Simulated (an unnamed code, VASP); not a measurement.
# NiC: VASP beside the unnamed code

Contents of INCAR:

```
ALGO = Normal
EDIFF = 1E-6
ENCUT = 600
GGA = PE
GGA_COMPAT = F
ISIF = 2
ISMEAR = -1
ISPIN = 2
LASPH = T
LCHARG = F
LMAXMIX = 4
LORBIT = 11
LREAL = F
LWAVE = F
MAGMOM = 1 -1 -1 1 0 0 0 0
NBANDS = 42
NELM = 200
PREC = Accurate
SIGMA = 0.1
```

KPOINTS

```
k-points
0
Gamma
  1 1 1
```

The input POSCAR:

```
NiC
1.0
    4.7111734860      0.0000000000      0.0000000000
    0.0000000000      4.7111734860      0.0000000000
    0.0000000000      0.0000000000      2.3555867420
Ni C
4 4
Direct
    0.0041960780     -0.0085882350      0.0172156860
   -0.0037254900      0.4968235290      0.0223137250
    0.4903137250     -0.0070980390      0.0170588240
    0.5069411760      0.5096078430      0.0263137250
    0.2468235290      0.2563921570      0.5105490200
    0.2600000000      0.7593725490      0.5264705880
    0.7589803920      0.2423529410      0.5108627450
    0.7417254900      0.7507450980      0.5294509800
```

Input for the unnamed code:

```yaml
crystal:
  lattice:
    - [4.711173486, 0.0, 0.0]
    - [0.0, 4.711173486, 0.0]
    - [0.0, 0.0, 2.355586742]
  atoms:
    - { symbol: Ni, position: [0.004196078, -0.008588235, 0.017215686], spin: 1.0 }
    - { symbol: C, position: [0.246823529, 0.256392157, 0.51054902] }
    - { symbol: Ni, position: [-0.00372549, 0.496823529, 0.022313725], spin: -1.0 }
    - { symbol: C, position: [0.26, 0.759372549, 0.526470588] }
    - { symbol: Ni, position: [0.490313725, -0.007098039, 0.017058824], spin: -1.0 }
    - { symbol: C, position: [0.758980392, 0.242352941, 0.510862745] }
    - { symbol: Ni, position: [0.506941176, 0.509607843, 0.026313725], spin: 1.0 }
    - { symbol: C, position: [0.74172549, 0.750745098, 0.52945098] }
hamiltonian:
  xc: pbe
  pseudopotentials: { kind: paw }
kpoints:
  mp_grid: { grid: [1, 1, 1], shift: [0, 0, 0] }
magnetization:
  spin_polarized: true
scf:
  occupations: { method: fermi_dirac }
```

Alike in both runs: task single point; functional PBE; k mesh 1 × 1 × 1; collinear spin.

|  | VASP | unnamed code |
| --- | --- | --- |
| version | VASP 6.6.1 | unnamed-code development build ahead of 0.2.0 |
| potentials or method | VASP PAW PBE potentials, release 64 (Ni, C) | PAW (an earlier, plane waves, scalar-relativistic |
| plane-wave cutoff (eV) | 600 | 920 |
| occupations | fermi-dirac, width 0.1 eV | fermi-dirac |

VASP gave:

| Property | Result |
| --- | --- |
| net moment per atom (μB) | 0.00 |
| size of the moment on the site where the two differ most (μB) | 0.00 |

Q: Estimate the unnamed code's values.

A: net moment per atom (μB): 0.47; size of the moment on the site where the two differ most (μB): 0.60.

The net moments are unlike, so the other rows may belong to different states. Site moments also hang on the region over which each program counts them. The unnamed code's warnings: seeded moment not kept, stability check not made.

The k mesh is coarse, so the values compare programs but aren't converged.
